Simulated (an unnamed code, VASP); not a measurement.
# Ta3H: VASP beside the unnamed code

```
Ta H
1.0
     4.60022    0.00000    0.00000
    -2.30011    3.98391    0.00000
     0.00000    0.00000   22.40177
Ta H
6 2
Direct
  0.66667 0.33333 0.17856
  0.33333 0.66667 0.22047
  0.00000 0.00000 0.26239
  0.66667 0.33333 0.30168
  0.33333 0.66667 0.33854
  0.00000 0.00000 0.37505
  0.25182 0.66667 0.46656
  0.41485 0.66667 0.46656
```

Alike in both runs: task single point; functional LDA; k mesh 6 × 6 × 1; occupations gaussian, width 0.1 eV; no spin polarisation.

|  | VASP | unnamed code |
| --- | --- | --- |
| version | VASP 6.6.1 | unnamed code |
| potentials or method | VASP PAW LDA potentials, release 64 (Ta_pv, H), cutoff 520 eV | scalar-relativistic, plane waves, PAW |
| valence electrons in the cell | 68 | 80 |

The unnamed code gave:

```
gap on the k mesh at the Fermi level (eV) : none
rms of the force components (eV/Å)        : 0.649
```

Problem. Estimate VASP's values.

Solution. gap on the k mesh at the Fermi level (eV): none; rms of the force components (eV/Å): 0.650.

LDA's correlation is that of Perdew and Zunger in VASP and of Perdew and Wang (1992) in the unnamed code. Atom by atom the forces differ by 0.026 eV/Å (rms over components). A gap of «none» marks a metal or a gap that the smearing closes. VASP's potentials hold 68 valence electrons a cell and the unnamed code's 80, so a difference there can come from the potentials and not from the codes. The unnamed code's warnings: vacuum below fermi.

Spin-orbit coupling is off throughout.

Time and hardware:

- unnamed code: 40 s of wall time on 1 thread of an Arm Neoverse V2, started by `dft run input.yaml --threads 1 --pin off --max-ram 3072MiB --backend cpu --events-out ev --progress --plain --runs-dir out`.

Each run was timed once on a host shared with other jobs, which can slow it. A time includes anything else that the run computed. The unnamed code was a development build. These times show the scale of the cost.
